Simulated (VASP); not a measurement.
# Si2Ni (Fm-3m) in VASP: further runs

The runs below take Si2Ni through relaxation of cell and atoms, with PBEsol.

All numbers are computed with VASP 6.6.1; they aren't measurements. Logs are shortened: lines on timing, memory, paths and dates and some standing lists are left out, and cuts for length are marked.

## (1) The cell of the first run

The structure is cubic, space group Fm-3m (No. 225). The conventional cell has a = 5.348 Å, b = 5.348 Å, c = 5.348 Å, α = 90.00°, β = 90.00°, γ = 90.00°. Within 3.1 Å of Si (site symmetry -43m) lie 4 Ni at 2.32 Å and 6 Si at 2.67 Å. Within 3.1 Å of Ni (site symmetry m-3m) lie 8 Si at 2.32 Å.

## (2) Relaxation of cell and atoms, PBEsol, target pressure 4 GPa, at which the enthalpy is minimised

The input, INCAR:

```
  PREC = Accurate
  ENCUT = 600
  EDIFF = 1E-7
  ISMEAR = 0
  SIGMA = 0.1
  LREAL = F
  LASPH = T
  NELM = 80
  ALGO = Normal
  ISIF = 3
  LWAVE = F
  LCHARG = F
  GGA = PS
  IBRION = 2
  NSW = 70
  EDIFFG = -0.008
  PSTRESS = 40.0
```

The input, KPOINTS:

```
Automatic mesh
0
Gamma
  14 14 14
```

The input, POSCAR:

```
Si2Ni
1.0
    0.0000000000      2.6740618379      2.6740618379
    2.6740618379      0.0000000000      2.6740618379
    2.6740618379      2.6740618379      0.0000000000
Si Ni
2 1
Direct
    0.2500000000      0.2500000000      0.2500000000
    0.7500000000      0.7500000000      0.7500000000
    0.0000000000      0.0000000000      0.0000000000
```

Potentials or basis: VASP PAW PBE potentials, release 64 (Si, Ni).

The run is started by

```console
cat potpaw_PBE.64/Si/POTCAR potpaw_PBE.64/Ni/POTCAR > POTCAR
mpirun -np 1 vasp_std > vasp.out
```

OUTCAR:

```text
PREC = Accurate
   ENCUT = 600
   EDIFF = 1E-7
   ISMEAR = 0
   LREAL = F
   LASPH = T
   NELM = 80
   ISIF = 3
   GGA = PS
   IBRION = 2
   NSW = 70
   EDIFFG = -0.008
   PSTRESS = 40.0

 ion  position               nearest neighbor table
   1  0.250  0.250  0.250-   3 2.32   3 2.32   3 2.32   3 2.32   2 2.67   2 2.67   2 2.67   2 2.67
                             2 2.67   2 2.67
   2  0.750  0.750  0.750-   3 2.32   3 2.32   3 2.32   3 2.32   1 2.67   1 2.67   1 2.67   1 2.67
                             1 2.67   1 2.67
   3  0.000  0.000  0.000-   2 2.32   2 2.32   2 2.32   1 2.32   2 2.32   1 2.32   1 2.32   1 2.32

  LATTYP: Found a face centered cubic cell.
 ALAT       =     5.3481236758

  Lattice vectors:

 A1 = (   0.0000000000,   2.6740618379,   2.6740618379)
 A2 = (   2.6740618379,   0.0000000000,   2.6740618379)
 A3 = (   2.6740618379,   2.6740618379,   0.0000000000)

Analysis of symmetry for initial positions (statically):
=====================================================================
 Subroutine PRICEL returns:
 Original cell was already a primitive cell.

 Routine SETGRP: Setting up the symmetry group for a
 face centered cubic supercell.

 Subroutine GETGRP returns: Found 48 space group operations
 (whereof 48 operations were pure point group operations)
 out of a pool of 48 trial point group operations.

The static configuration has the point symmetry O_h .

Analysis of symmetry for dynamics (positions and initial velocities):
=====================================================================
 Subroutine PRICEL returns:
 Original cell was already a primitive cell.

 Routine SETGRP: Setting up the symmetry group for a
 face centered cubic supercell.

 Subroutine GETGRP returns: Found 48 space group operations
 (whereof 48 operations were pure point group operations)
 out of a pool of 48 trial point group operations.

The dynamic configuration has the point symmetry O_h .

 Subroutine INISYM returns: Found 48 space group operations
 (whereof 48 operations are pure point group operations),
 and found     1 'primitive' translations

----------------------------------------------------------------------------------------

                                     Primitive cell

  volume of cell :      38.2423

  direct lattice vectors                    reciprocal lattice vectors
     0.000000000  2.674061838  2.674061838    -0.186981465  0.186981465  0.186981465
     2.674061838  0.000000000  2.674061838     0.186981465 -0.186981465  0.186981465
     2.674061838  2.674061838  0.000000000     0.186981465  0.186981465 -0.186981465

  length of vectors
     3.781694518  3.781694518  3.781694518     0.323861397  0.323861397  0.323861397

  position of ions in fractional coordinates (direct lattice)
     0.250000000  0.250000000  0.250000000
     0.750000000  0.750000000  0.750000000
     0.000000000  0.000000000  0.000000000

  ion indices of the primitive-cell ions
   primitive index   ion index
                 1           1
                 2           2
                 3           3

----------------------------------------------------------------------------------------

 KPOINTS: Automatic mesh

Automatic generation of k-mesh.
 Grid dimensions read from file:
 generate k-points for:   14   14   14

 Generating k-lattice:

  Cartesian coordinates                     Fractional coordinates (reciprocal lattice)
    -0.013355819  0.013355819  0.013355819     0.071428571  0.000000000  0.000000000
     0.013355819 -0.013355819  0.013355819     0.000000000  0.071428571  0.000000000
     0.013355819  0.013355819 -0.013355819     0.000000000  0.000000000  0.071428571

  Length of vectors
     0.023132957  0.023132957  0.023132957

  Shift w.r.t. Gamma in fractional coordinates (k-lattice)
     0.000000000  0.000000000  0.000000000

 Subroutine IBZKPT returns following result:
 ===========================================

 Found    104 irreducible k-points:

 Following reciprocal coordinates:
            Coordinates               Weight
  0.000000  0.000000  0.000000      1.000000
  0.071429  0.000000  0.000000      8.000000
  0.142857  0.000000  0.000000      8.000000
  0.214286  0.000000  0.000000      8.000000
  0.285714  0.000000  0.000000      8.000000
  0.357143  0.000000  0.000000      8.000000
[... 16 lines left out ...]
  0.214286  0.142857  0.000000     24.000000
  0.285714  0.142857  0.000000     24.000000
 [... further k-points ...]
   k-points           NKPTS =    104   k-points in BZ     NKDIM =    104   number of bands    NBANDS=     13
   number of dos      NEDOS =    301   number of ions     NIONS =      3
   total plane-waves  NPLWV =  27000
   dimension x,y,z NGX =    30 NGY =   30 NGZ =   30
   dimension x,y,z NGXF=    60 NGYF=   60 NGZF=   60
   ions per type =               2   1
   NGX,Y,Z   is equivalent  to a cutoff of  13.19, 13.19, 13.19 a.u.
   NGXF,Y,Z  is equivalent  to a cutoff of  26.38, 26.38, 26.38 a.u.
 SYSTEM =  unknown system
   PREC   = accura    normal or accurate (medium, high low for compatibility)
   ISTART =      0    job   : 0-new  1-cont  2-samecut
   ICHARG =      2    charge: 1-file 2-atom 10-const
   ISPIN  =      1    spin polarized calculation?
   LNONCOLLINEAR =      F non collinear calculations
   LSORBIT =      F    spin-orbit coupling
   LASPH  =      T    aspherical Exc in radial PAW
   ENCUT  =  600.0 eV  44.10 Ry    6.64 a.u.   7.55  7.55  7.55*2*pi/ulx,y,z
   NELM   =     80;   NELMIN=  2; NELMDL= -5     # of ELM steps
   EDIFF  = 0.1E-06   stopping-criterion for ELM
   LREAL  =      F    real-space projection
   EDIFFG = -.8E-02   stopping-criterion for IOM
   NSW    =     70    number of steps for IOM
   IBRION =      2    ionic relax: 0-MD 1-quasi-New 2-CG
   NFREE  =      1    steps in history (QN), initial steepest desc. (CG)
   ISIF   =      3    stress and relaxation
   ISYM   =      2    0-nonsym 1-usesym 2-fastsym
   POTIM  = 0.5000    time-step for ionic-motion
   TEBEG  =    0.0;   TEEND  =   0.0 temperature during run
   PSTRESS=   40.0 pullay stress
   NELECT =      18.0000    total number of electrons
   NUPDOWN=      -1.0000    fix difference up-down
   EMIN   =  10.00;   EMAX   =-10.00  energy-range for DOS
   EFERMI =   0.00;   METHOD = LEGACY
   ISMEAR =     0;   SIGMA  =   0.10  broadening in eV -4-tet -1-fermi 0-gaus
   EFERMI_NEDOS =   21; number of points for ismear=-14 and -15
   IALGO  =     38    algorithm
   IMIX   =      4    mixing-type and parameters
     AMIX     =   0.40;   BMIX     =  1.00
     AMIX_MAG =   1.60;   BMIX_MAG =  1.00
  volume/ion in A,a.u.               =      12.75        86.02
  Fermi-wavevector in a.u.,A,eV,Ry     =   1.273457  2.406484 22.064463  1.621692
  Thomas-Fermi vector in A             =   2.406279
   LORBIT       =      0    0 simple, 1 ext, 2 COOP (PROOUT), +10 PAW based schemes
   GGA     = PS    functional components
   LHFCALC =     F    Hartree Fock is set to
   AEXX    =    0.0000 exact exchange contribution
   IVDW    =     0    specifies the selected vdW correction
   LEPSILON=     F    determine dielectric tensor
   LRPA    =     F    only Hartree local field effects (RPA)
 conjugate gradient relaxation of ions
 non-spin polarized calculation
 Gauss-broadening in eV      SIGMA  =   0.10
  energy-cutoff  :      600.00
  volume of cell :       38.24
 maximum number of plane-waves:      1299
   NGX = 15   NGY = 15   NGZ = 15

--------------------------------------- Ionic step        1  -------------------------------------------

 number of electron      18.0000001 magnetization

 Free energy of the ion-electron system (eV)
  ---------------------------------------------------
  ext. energy  EPLUGINS =         0.00000000
  ---------------------------------------------------
  free energy    TOTEN  =       -18.97122010 eV

  energy without entropy =      -18.96672346  energy(sigma->0) =      -18.96897178

------------------------ aborting loop because EDIFF is reached ----------------------------------------

  FORCE on cell =-STRESS in cart. coord.  units (eV):
  Direction    XX          YY          ZZ          XY          YZ          ZX
  --------------------------------------------------------------------------------------
  -------------------------------------------------------------------------------------
  Total        0.9919778      0.9919778      0.9919778     -0.0000000     -0.0000000      0.0000000
  in kB       41.5592973     41.5592973     41.5592973     -0.0000000     -0.0000000      0.0000000
  external PRESSURE =       1.5592973 kB  Pullay stress =      40.0000000 kB
[... 63 lines left out ...]
  enthalpy is  TOTEN    =       -18.0164590267 eV   P V=        0.9564742899

--------------------------------------- Ionic step        3  -------------------------------------------

 number of electron      18.0000001 magnetization

 Free energy of the ion-electron system (eV)
  ---------------------------------------------------
  ext. energy  EPLUGINS =         0.00000000
  ---------------------------------------------------
  free energy    TOTEN  =       -18.97206132 eV

  energy without entropy =      -18.96757008  energy(sigma->0) =      -18.96981570

 E-fermi :  10.8965     XC(G=0): -11.8424

 val. band max:       10.8787801444   @ k =  -0.2143   0.1429   0.0000
 cond. band min:      10.9336509910   @ k =   0.1429   0.0714   0.0000
 fundamental gap:      0.0548708466
 Fermi energy:        10.8964840339

 k-point     1 :       0.0000    0.0000    0.0000
  band No.  band energies     occupation
      1      -3.3236      2.00000
      2       5.4093      2.00000
      3       5.4093      2.00000
      4       5.4093      2.00000
      5       7.1378      2.00000
      6       7.1378      2.00000
      7      10.8146      1.75316
      8      12.5911      0.00000
      9      12.5911      0.00000
     10      12.5911      0.00000
     11      13.0316      0.00000
     12      13.0316      0.00000
     13      13.0316      0.00000
[... 353 lines left out ...]
 k-point    24 :       0.2857    0.1429    0.0000
  band No.  band energies     occupation
      1      -2.2000      2.00000
      2       3.9209      2.00000
      3       5.5787      2.00000
      4       5.6191      2.00000
      5       6.5924      2.00000
      6       7.2764      2.00000
      7       8.2846      2.00000
      8       9.4349      2.00000
      9      10.0557      2.00000
     10      11.2971      0.00000
     11      13.7543      0.00000
     12      14.5467      0.00000
     13      14.9930      0.00000

 [... further k-points ...]

------------------------ aborting loop because EDIFF is reached ----------------------------------------

  FORCE on cell =-STRESS in cart. coord.  units (eV):
  Direction    XX          YY          ZZ          XY          YZ          ZX
  --------------------------------------------------------------------------------------
  -------------------------------------------------------------------------------------
  Total        0.9598583      0.9598583      0.9598583      0.0000000      0.0000000      0.0000000
  in kB       40.1789054     40.1789054     40.1789054      0.0000000      0.0000000      0.0000000
  external PRESSURE =       0.1789054 kB  Pullay stress =      40.0000000 kB
[... 18 lines left out ...]
  FREE ENERGIE OF THE ION-ELECTRON SYSTEM (eV)
  ---------------------------------------------------
  free  energy   TOTEN  =       -18.9720613222 eV

  energy  without entropy=      -18.9675700834  energy(sigma->0) =      -18.96981570

  enthalpy is  TOTEN    =       -18.0164769773 eV   P V=        0.9555843449

 reached required accuracy - stopping structural energy minimisation
```

Wall time 3.1 min (1 thread of Intel Xeon Platinum 8488C (Sapphire Rapids), shared host); peak memory 0.21 GiB.

What came out:

```yaml
Free_energy: -18.9721 eV
Relaxed_volume: 12.76 Å³/atom
Relaxed_cell: a = 3.783 Å, b = 3.783 Å, c = 3.783 Å, α = 60.00°, β = 60.00°, γ = 60.00°
Space_group_after_relaxing_to_0.1_Å: Fm-3m (No. 225)
Energy_change_on_relaxing_the_run_minimises_the_enthalpy: -0.3 meV/atom
Ionic_steps: 3
Pressure_after_relaxing: 4.0 GPa
Band_gap_on_the_k_mesh: zero (bands 9 and 10 overlap by 2.13 eV)
```

Step by step:
```csv
step,energy change (eV),largest force (eV/Å),pressure (GPa),volume (Å³)
1,0.0000,0.0000,4.16,38.24
2,-0.0017,0.0000,3.84,38.31
3,-0.0008,0.0000,4.02,38.28
```

Final structure:
```
Si Ni
1.0
     0.00000    2.67483    2.67483
     2.67483    0.00000    2.67483
     2.67483    2.67483    0.00000
Si Ni
2 1
Direct
  0.25000 0.25000 0.25000
  0.75000 0.75000 0.75000
  0.00000 0.00000 0.00000
```

Caveat: the cell is relaxed towards a set pressure, so the run minimises the enthalpy, not the energy; the PAW data sets were made with another functional, which shifts forces and pressure a little.

(Part 1 of 3 ends here.)

The gap in the log of VASP goes by the Fermi energy; the results here count the filled bands.